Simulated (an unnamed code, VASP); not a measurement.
HgTe: VASP beside the unnamed code

```
CELL_PARAMETERS angstrom
0.00000 3.25589 3.25589
3.25589 0.00000 3.25589
3.25589 3.25589 0.00000
ATOMIC_POSITIONS crystal
Hg 0.00000 0.00000 0.00000
Te 0.75000 0.75000 0.75000
```

Alike in both runs: task relaxation of cell and atoms; functional PBEsol; k mesh 12 × 12 × 12; occupations fermi-dirac, width 0.15 eV; no spin polarisation.

|  | VASP | unnamed code |
| --- | --- | --- |
| version | VASP 6.6.1 | unnamed code |
| potentials or method | VASP PAW PBE potentials, release 64 (Hg, Te) | scalar-relativistic, plane waves, PAW |
| plane-wave cutoff (eV) | 600 | 420 |
| valence electrons in the cell | 18 | 36 |

```tsv
	VASP	unnamed code	unnamed code less VASP
gap on the k mesh at the Fermi level, each at its own relaxed structure (eV)	none	none	-
relaxed volume (Å³/atom)	34.61	34.49	-0.114
relaxed length of the cell vector where the two differ most in proportion (Å)	4.609	4.604	-0.0051
```

VASP's potentials were made for PBE, not for PBEsol. A gap of «none» marks a metal or a gap that the smearing closes. VASP's potentials hold 18 valence electrons a cell and the unnamed code's 36, so a difference there can come from the potentials and not from the codes.

Neither program's run includes spin-orbit coupling.

Cost of the runs:

|  | VASP | unnamed code |
| --- | --- | --- |
| wall time | not given | 33 s |
| run on | 1 core | 1 thread |
| processor | AMD EPYC 9R45 (Zen 5) | Intel Xeon 6975P-C (Granite Rapids) |
| launch command | `mpirun -np 1 vasp_std > vasp.out` | `dft run input.yaml --threads 1 --pin off --max-ram 3072MiB --backend cpu --events-out ev --progress --plain --runs-dir out` |

Each time is that of a single run on a shared host, so it is rough. The unnamed code's time covers its whole relaxation, of 4 steps. The unnamed code was a development build. These times show the scale of the cost.
